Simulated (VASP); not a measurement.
**Ir: single point with PBEsol**

The system is Ir.

```xyz
2
Lattice="2.7697 0.0000 0.0000 -1.3849 2.3986 0.0000 0.0000 0.0000 4.4034" Properties=species:S:1:pos:R:3 pbc="T T T"
Ir    1.3849    0.7995    3.3025
Ir    0.0000    1.5991    1.1008
```

This isn't the form of Ir at room conditions, which is fcc.

```yaml
Program: VASP 6.6.1
Task: single point
Functional: PBEsol
Potentials_or_basis: VASP PAW PBE potentials, release 64 (Ir)
Cutoff: 500 eV
k_mesh: 14 × 14 × 8
Occupations: methfessel-paxton, width 0.1 eV
Spin: no spin polarisation
```

```
Pressure               : -11.5 GPa
Band gap on the k mesh : zero (bands 9 and 10 overlap by 3.24 eV)
```

Stress tensor (GPa, compression positive):
```
-13.64   0.00   0.00
  0.00 -13.64   0.00
  0.00   0.00  -7.24
```

Levels at points of the mesh, in eV from the Fermi level:
| k point | band 5 | band 6 | band 7 | band 8 | band 9 | band 10 | band 11 | band 12 | band 13 | band 14 |
| --- | --- | --- | --- | --- | --- | --- | --- | --- | --- | --- |
| (0.00, 0.00, 0.00) | -3.61 | -3.03 | -3.03 | -2.47 | -2.47 | -0.63 | 0.22 | 0.22 | 6.98 | 14.14 |
| (0.50, 0.00, 0.00) | -3.46 | -3.35 | -2.78 | 0.52 | 0.96 | 0.98 | 2.74 | 4.11 | 8.05 | 10.20 |
| (0.00, 0.00, 0.50) | -3.88 | -3.88 | -3.88 | -3.88 | -0.48 | -0.48 | -0.48 | -0.48 | 13.60 | 13.60 |
| (0.50, 0.00, 0.50) | -2.15 | -2.15 | -0.98 | -0.98 | 0.79 | 0.79 | 1.91 | 1.91 | 7.26 | 7.26 |

Run time: 32 s on 1 thread of Intel Xeon 8481C, on a shared host, peak memory 0.17 GiB.

Caveat: the stress differs along the axes, from -14 to -7 GPa; the PAW data sets were made with another functional, which shifts forces and pressure a little; spin-orbit coupling is left out, which moves the levels of the heavy elements.
